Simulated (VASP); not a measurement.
Runs of VASP 6.6.1 on MgB2. The structure is that of space group P6/mmm (No. 191), or close to it. The cells are those of the table. 

| task | level | cell | gap on the mesh (eV) | pressure (GPa) |
| --- | --- | --- | --- | --- |
| single point | PBE | a = 3.085, b = 3.085, c = 3.523 Å, angles 90.0, 90.0, 120.0°, 3 atoms | none | (a) |
| single point | PBE+D3(BJ) | a = 3.057, b = 3.057, c = 3.448 Å, angles 90.0, 90.0, 120.0°, 3 atoms | none | -0.5 |
| single point | RPBE | a = 3.090, b = 3.090, c = 3.512 Å, angles 90.0, 90.0, 120.0°, 3 atoms | none | 1.9 |
| single point | RPBE+D4 | a = 3.059, b = 3.059, c = 3.426 Å, angles 90.0, 90.0, 120.0°, 3 atoms | none | -0.9 |
| relaxation of shape and atoms at fixed volume | RPBE+D4 | relaxed from a = 3.049, b = 3.049, c = 3.448 Å, angles 90.0, 90.0, 120.0°, 3 atoms | none | -0.8 |

Alike in all rows: potentials or basis VASP PAW PBE potentials, release 64 (Mg, B); no spin polarisation; k mesh 8 × 8 × 6; cutoff (eV) 600; smearing gaussian 0.05 eV.

Task: Estimate the missing entries.

Result: (a) -1.2.

Caveats: the PAW data sets were made with another functional, which shifts forces and pressure a little (at least some runs).

A gap of «none» marks levels without a gap at the run's occupations.

Wall time of the runs with 3 atoms in the input: RPBE+D4 single point, 12 s; PBE single point, 13 s; PBE+D3(BJ) single point, 14 s; RPBE+D4 cell relaxation, 16 s; RPBE single point, 18 s. They ran on one MPI rank of Intel Xeon (Emerald Rapids) or Intel Xeon 8481C. The times give a sense of scale, and aren't a controlled comparison. The hosts were shared with other jobs.
